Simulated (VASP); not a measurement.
# NaSc2InAs2 (P1) in VASP: single point with PBE

Aim: the single point of NaSc2InAs2 with PBE.

Program: VASP 6.6.1. These are calculated values, not measurements. Logs are shortened: lines on timing, memory, paths and dates and some standing lists are left out, and cuts for length are marked.

## 1. The cell of the first run

The typed cell holds 12 atoms: a = 6.105 Å, b = 6.099 Å, c = 8.255 Å, α = 68.85°, β = 111.77°, γ = 89.82°.

## 2. Single point, PBE

POSCAR

```
NaSc2InAs2
1.0
    0.0093170000     -0.0082070000      6.1045700000
    6.0990810000     -0.0271380000      0.0093010000
    3.0142450000      7.0513180000     -3.0568840000
Na As In Sc
2 4 2 4
Direct
    0.2378670000      0.0223780000      0.9841190000
    0.7727090000      0.9883860000      0.0121420000
    0.6070810000      0.6084950000      0.2097540000
    0.4225240000      0.3888770000      0.8027230000
    0.8747630000      0.8483800000      0.7850370000
    0.0804000000      0.1830910000      0.2174040000
    0.7498050000      0.4944410000      0.0123440000
    0.2627210000      0.5021520000      0.0014200000
    0.8190770000      0.4078770000      0.6398000000
    0.1742770000      0.5816180000      0.3470400000
    0.6629660000      0.0487120000      0.3492350000
    0.3418710000      0.9159980000      0.6638170000
```

INCAR.step1

```
PREC     = Accurate       # precision mode
ENCUT    = 400            # plane-wave cutoff, eV
EDIFF    = 1E-6           # SCF threshold, eV
ISMEAR   = 1              # smearing method
SIGMA    = 0.018          # smearing width, eV
LREAL    = F              # projectors in reciprocal space
LASPH    = T              # aspherical terms in the spheres
NELM     = 120            # most SCF steps
ALGO     = Normal         # electronic algorithm
ISIF     = 2              # what is computed and relaxed
LWAVE    = F              # write WAVECAR
LCHARG   = T              # write CHGCAR
LMAXMIX  = 4              # l up to which the mixer works
GGA      = PE             # functional
NBANDS   = 64             # bands
GGA_COMPAT= F            
NEDOS    = 2001           # points of the DOS
LORBIT   = 11             # projections on sites
```

KPOINTS.step1

```
Automatic mesh
0
Gamma
  3 3 3
  0.5 0.5 0.5
```

INCAR.step2

```
PREC     = Accurate       # precision mode
ENCUT    = 400            # plane-wave cutoff, eV
EDIFF    = 1E-6           # SCF threshold, eV
ISMEAR   = -5             # smearing method
SIGMA    = 0.018          # smearing width, eV
LREAL    = F              # projectors in reciprocal space
LASPH    = T              # aspherical terms in the spheres
NELM     = 120            # most SCF steps
ALGO     = Normal         # electronic algorithm
ISIF     = 2              # what is computed and relaxed
LWAVE    = F              # write WAVECAR
LCHARG   = F              # write CHGCAR
LMAXMIX  = 4              # l up to which the mixer works
GGA      = PE             # functional
LORBIT   = 11             # projections on sites
NBANDS   = 64             # bands
NEDOS    = 1001           # points of the DOS
ICHARG   = 11             # starting density
GGA_COMPAT= F
```

KPOINTS.step2

```
Automatic mesh
0
Gamma
  5 5 5
```

Potentials or basis: VASP PAW PBE potentials, release 64 (Na_pv, As, In_d, Sc_sv).

Started as:

```bash
$ cat potpaw_PBE.64/Na_pv/POTCAR potpaw_PBE.64/As/POTCAR potpaw_PBE.64/In_d/POTCAR potpaw_PBE.64/Sc_sv/POTCAR > POTCAR
$ cp INCAR.step1 INCAR
$ cp KPOINTS.step1 KPOINTS
$ mpirun -np 1 vasp_std > vasp.out
$ cp INCAR.step2 INCAR
$ cp KPOINTS.step2 KPOINTS
$ mpirun -np 1 vasp_std > vasp.out
```

OUTCAR:

```text
PREC = Accurate
   ENCUT = 400
   EDIFF = 1E-6
   ISMEAR = -5
   LREAL = F
   LASPH = T
   NELM = 120
   ISIF = 2
   GGA = PE
   LORBIT = 11
   ICHARG = 11

 ion  position               nearest neighbor table
   1  0.238  0.022  0.984-   5 2.70   4 2.71   8 2.98   8 3.12
   2  0.773  0.988  0.012-   5 2.58   6 2.63   3 2.75   4 2.78   7 3.02   7 3.09
   3  0.607  0.608  0.210-   7 2.40   8 2.43   2 2.75   9 3.04  11 3.16
   4  0.423  0.389  0.803-   7 2.38   8 2.47   1 2.71   2 2.78  12 2.97   9 3.16
   5  0.875  0.848  0.785-   2 2.58   7 2.63   1 2.70   8 2.71  12 3.01  11 3.08   9 3.15
   6  0.080  0.183  0.217-   7 2.38   2 2.63   8 2.68  10 2.97  11 3.13  12 3.17
   7  0.750  0.494  0.012-   4 2.38   6 2.38   3 2.40   5 2.63   8 2.94   2 3.02   2 3.09   8 3.17
                            10 3.22  12 3.22  11 3.32   9 3.47
   8  0.263  0.502  0.001-   3 2.43   4 2.47   6 2.68   5 2.71   7 2.94   1 2.98   1 3.12   7 3.17
                            12 3.21  10 3.29  11 3.30   9 3.44
   9  0.819  0.408  0.640-   3 3.04   5 3.15   4 3.16   8 3.44   7 3.47
  10  0.174  0.582  0.347-   6 2.97   7 3.22   8 3.29
  11  0.663  0.049  0.349-   5 3.08   6 3.13   3 3.16   8 3.30   7 3.32
  12  0.342  0.916  0.664-   4 2.97   5 3.01   6 3.17   8 3.21   7 3.22

  LATTYP: Found a triclinic cell.
 ALAT       =     8.2483773968
 B/A-ratio  =     0.7400949706
 C/A-ratio  =     0.7394361550
 COS(alpha) =     0.0030571593
 COS(beta)  =     0.3633245539
 COS(gamma) =     0.3688998993

  Lattice vectors:

 A1 = (   3.0235620000,   7.0431110000,   3.0476860000)
 A2 = (   0.0093170000,  -0.0082070000,   6.1045700000)
 A3 = (   6.0990810000,  -0.0271380000,   0.0093010000)

Analysis of symmetry for initial positions (statically):
=====================================================================
 Subroutine PRICEL returns:
 Original cell was already a primitive cell.

 Routine SETGRP: Setting up the symmetry group for a
 triclinic supercell.

 Subroutine GETGRP returns: Found  1 space group operations
 (whereof  1 operations were pure point group operations)
 out of a pool of  2 trial point group operations.

The static configuration has the point symmetry C_1 .

Analysis of symmetry for dynamics (positions and initial velocities):
=====================================================================
 Subroutine PRICEL returns:
 Original cell was already a primitive cell.

 Routine SETGRP: Setting up the symmetry group for a
 triclinic supercell.

 Subroutine GETGRP returns: Found  1 space group operations
 (whereof  1 operations were pure point group operations)
 out of a pool of  2 trial point group operations.

The dynamic configuration has the point symmetry C_1 .

 Subroutine INISYM returns: Found  1 space group operations
 (whereof  1 operations are pure point group operations),
 and found     1 'primitive' translations

----------------------------------------------------------------------------------------

                                     Primitive cell

  volume of cell :     262.8828

  direct lattice vectors                    reciprocal lattice vectors
     0.009317000 -0.008207000  6.104570000     0.000066088  0.071028673  0.163907092
     6.099081000 -0.027138000  0.009301000     0.163647723 -0.070104048 -0.000344013
     3.014245000  7.051318000 -3.056884000     0.000629898  0.141630323  0.000189447

  length of vectors
     6.104582627  6.099148467  8.255379958     0.178635415  0.178031663  0.141631851

  position of ions in fractional coordinates (direct lattice)
     0.237867000  0.022378000  0.984119000
     0.772709000  0.988386000  0.012142000
     0.607081000  0.608495000  0.209754000
     0.422524000  0.388877000  0.802723000
     0.874763000  0.848380000  0.785037000
     0.080400000  0.183091000  0.217404000
     0.749805000  0.494441000  0.012344000
     0.262721000  0.502152000  0.001420000
     0.819077000  0.407877000  0.639800000
     0.174277000  0.581618000  0.347040000
     0.662966000  0.048712000  0.349235000
     0.341871000  0.915998000  0.663817000

  ion indices of the primitive-cell ions
   primitive index   ion index
                 1           1
                 2           2
                 3           3
                 4           4
                 5           5
                 6           6
                 7           7
                 8           8
                 9           9
                10          10
                11          11
                12          12

----------------------------------------------------------------------------------------

 KPOINTS: Automatic mesh

Automatic generation of k-mesh.
 Grid dimensions read from file:
 generate k-points for:    5    5    5

 Generating k-lattice:

  Cartesian coordinates                     Fractional coordinates (reciprocal lattice)
     0.000013218  0.014205735  0.032781418     0.200000000 -0.000000000  0.000000000
     0.032729545 -0.014020810 -0.000068803    -0.000000000  0.200000000 -0.000000000
     0.000125980  0.028326065  0.000037889     0.000000000  0.000000000  0.200000000

  Length of vectors
     0.035727083  0.035606333  0.028326370

  Shift w.r.t. Gamma in fractional coordinates (k-lattice)
     0.000000000  0.000000000  0.000000000

 TETIRR: Found    372 inequivalent tetrahedra from      750

 Subroutine IBZKPT returns following result:
 ===========================================

 Found     63 irreducible k-points:

 Following reciprocal coordinates:
            Coordinates               Weight
  0.000000  0.000000  0.000000      1.000000
  0.200000  0.000000 -0.000000      2.000000
  0.400000  0.000000  0.000000      2.000000
  0.000000  0.200000  0.000000      2.000000
  0.200000  0.200000  0.000000      2.000000
  0.400000  0.200000 -0.000000      2.000000
[... 16 lines left out ...]
 -0.200000  0.200000  0.200000      2.000000
  0.000000  0.400000  0.200000      2.000000
 [... further k-points ...]
   k-points           NKPTS =     63   k-points in BZ     NKDIM =     63   number of bands    NBANDS=     64
   number of dos      NEDOS =   1001   number of ions     NIONS =     12
   total plane-waves  NPLWV =  86400
   dimension x,y,z NGX =    40 NGY =   40 NGZ =   54
   dimension x,y,z NGXF=    80 NGYF=   80 NGZF=  108
   ions per type =               2   4   2   4
   NGX,Y,Z   is equivalent  to a cutoff of  10.89, 10.90, 10.87 a.u.
   NGXF,Y,Z  is equivalent  to a cutoff of  21.79, 21.81, 21.75 a.u.
 SYSTEM =  unknown system
   PREC   = accura    normal or accurate (medium, high low for compatibility)
   ISTART =      0    job   : 0-new  1-cont  2-samecut
   ICHARG =     11    charge: 1-file 2-atom 10-const
   ISPIN  =      1    spin polarized calculation?
   LNONCOLLINEAR =      F non collinear calculations
   LSORBIT =      F    spin-orbit coupling
   LASPH  =      T    aspherical Exc in radial PAW
   ENCUT  =  400.0 eV  29.40 Ry    5.42 a.u.   9.96  9.95 13.46*2*pi/ulx,y,z
   NELM   =    120;   NELMIN=  2; NELMDL=  0     # of ELM steps
   EDIFF  = 0.1E-05   stopping-criterion for ELM
   LREAL  =      F    real-space projection
   EDIFFG = 0.1E-04   stopping-criterion for IOM
   NSW    =      0    number of steps for IOM
   IBRION =     -1    ionic relax: 0-MD 1-quasi-New 2-CG
   NFREE  =      0    steps in history (QN), initial steepest desc. (CG)
   ISIF   =      2    stress and relaxation
   ISYM   =      2    0-nonsym 1-usesym 2-fastsym
   POTIM  = 0.5000    time-step for ionic-motion
   TEBEG  =    0.0;   TEEND  =   0.0 temperature during run
   PSTRESS=    0.0 pullay stress
   NELECT =     104.0000    total number of electrons
   NUPDOWN=      -1.0000    fix difference up-down
   EMIN   =  10.00;   EMAX   =-10.00  energy-range for DOS
   EFERMI =   0.00;   METHOD = LEGACY
   ISMEAR =    -5;   SIGMA  =   0.02  broadening in eV -4-tet -1-fermi 0-gaus
   EFERMI_NEDOS =   21; number of points for ismear=-14 and -15
   IALGO  =     38    algorithm
   IMIX   =      4    mixing-type and parameters
     AMIX     =   0.40;   BMIX     =  1.00
     AMIX_MAG =   1.60;   BMIX_MAG =  1.00
  volume/ion in A,a.u.               =      21.91       147.84
  Fermi-wavevector in a.u.,A,eV,Ry     =   1.201799  2.271071 19.651181  1.444321
  Thomas-Fermi vector in A             =   2.337598
   LORBIT       =     11    0 simple, 1 ext, 2 COOP (PROOUT), +10 PAW based schemes
   GGA     = PE    functional components
   LHFCALC =     F    Hartree Fock is set to
   AEXX    =    0.0000 exact exchange contribution
   IVDW    =     0    specifies the selected vdW correction
   LEPSILON=     F    determine dielectric tensor
   LRPA    =     F    only Hartree local field effects (RPA)
 non-spin polarized calculation
 Fermi weights with tetrahedron method with Bloechl corrections
  energy-cutoff  :      400.00
  volume of cell :      262.88
 maximum number of plane-waves:      4794

 number of electron     104.0000028 magnetization

 Free energy of the ion-electron system (eV)
  ---------------------------------------------------
  ext. energy  EPLUGINS =         0.00000000
  ---------------------------------------------------
  free energy    TOTEN  =       -50.36941811 eV

  energy without entropy =      -50.36941811  energy(sigma->0) =      -50.36941811

 E-fermi :   5.6593     XC(G=0):  -9.9120

 val. band max:        5.7183757426   @ k =  -0.4000  -0.2000   0.2000
 cond. band min:       5.6344244560   @ k =  -0.2000   0.0000   0.2000
 fundamental gap:     -0.0839512865
 Fermi energy:         5.6593475300

 k-point     1 :       0.0000    0.0000    0.0000
  band No.  band energies     occupation
      1     -44.8156      2.00000
      2     -44.8107      2.00000
      3     -44.7980      2.00000
      4     -44.7888      2.00000
      5     -23.4731      2.00000
      6     -23.4700      2.00000
[... 1597 lines left out ...]
     63       7.1519      0.00000
     64       7.2808      0.00000

 [... further k-points ...]
[... 5 lines left out ...]
  --------------------------------------------------------------------------------------
  -------------------------------------------------------------------------------------
  Total        6.5830472     14.6579754     13.4275312      4.8054517      1.8081796     -0.7220889
  in kB       40.1213305     89.3351457     81.8360256     29.2875187     11.0202116     -4.4008752
  external PRESSURE =      70.4308340 kB  Pullay stress =       0.0000000 kB

 VOLUME and BASIS-vectors are now :
 -----------------------------------------------------------------------------
  energy-cutoff  :      400.00
  volume of cell :      262.88
      direct lattice vectors                 reciprocal lattice vectors
     0.009317000 -0.008207000  6.104570000     0.000066088  0.071028673  0.163907092
     6.099081000 -0.027138000  0.009301000     0.163647723 -0.070104048 -0.000344013
     3.014245000  7.051318000 -3.056884000     0.000629898  0.141630323  0.000189447

 POSITION                                       TOTAL-FORCE (eV/Angst)
 -----------------------------------------------------------------------------------
      3.10508      6.93678     -1.55605        -0.198074      0.424639      0.096923
      6.07204      0.05245      4.68913         0.244828      0.029581     -0.575401
      4.34917      1.45755      3.07043         3.132974      4.707257     -0.570106
      4.79533      5.64623      0.12911        -2.812846     -4.824385     -0.527053
      7.54878      5.50534      2.94818         0.431138     -2.994098      0.499118
      1.77274      1.52736     -0.17207        -1.950528      3.991744      1.827697
      3.05983      0.06747      4.54410         1.084128     -1.031535      1.914794
      3.06939     -0.00577      1.60413        -0.105380     -0.453098     -2.593453
      4.42382      4.49364      3.04811         0.383952     -0.948468     -0.185864
      4.59502      2.42988      0.00843        -0.273875      1.335011      0.121619
      1.35596      2.45580      2.98000         0.315870      1.245591     -0.046236
      7.59084      4.65312      0.06628        -0.252186     -1.482240      0.037963
 -----------------------------------------------------------------------------------
    total drift:                               -0.000420      0.004286      0.003538

  FREE ENERGIE OF THE ION-ELECTRON SYSTEM (eV)
  ---------------------------------------------------
  free  energy   TOTEN  =       -50.3694181131 eV

  energy  without entropy=      -50.3694181131  energy(sigma->0) =      -50.36941811

 total charge

# of ion       s       p       d       tot
------------------------------------------
    1        0.108   6.029   0.000   6.137
    2        0.118   6.042   0.000   6.160
    3        1.231   1.586   0.048   2.865
    4        1.237   1.588   0.046   2.870
    5        1.236   1.530   0.033   2.799
    6        1.236   1.565   0.040   2.841
    7        0.906   1.022   9.977  11.905
    8        0.917   0.879   9.936  11.732
    9        2.168   6.043   1.006   9.218
   10        2.167   6.046   1.029   9.242
   11        2.163   6.045   1.023   9.231
   12        2.161   6.048   1.022   9.231
--------------------------------------------------
tot         15.647  44.423  24.161  84.231
```

Run time: 30 min. Hardware: 1 thread of Intel Xeon 8259CL, shared host; peak memory 0.66 GiB.

What came out:

| Property | Result |
| --- | --- |
| Valence electrons inside the program's atomic spheres | Na 6.14, 6.16; As 2.87, 2.80, 2.84 (each value once); In 11.90, 11.73; Sc 9.22, 9.24, 9.23 (each value once) |

Levels at points of the mesh, in eV from the Fermi level:
| k point | band 48 | band 49 | band 50 | band 51 | band 52 | band 53 | band 54 | band 55 | band 56 | band 57 |
| --- | --- | --- | --- | --- | --- | --- | --- | --- | --- | --- |
| (0.00, 0.00, 0.00) | -1.84 | -1.14 | -0.83 | -0.75 | -0.31 | -0.08 | 0.32 | 0.60 | 0.61 | 0.76 |

Caveat: the k points lie up to 0.37 Å⁻¹ apart; spin-orbit coupling is left out, which moves the levels of the heavy elements.
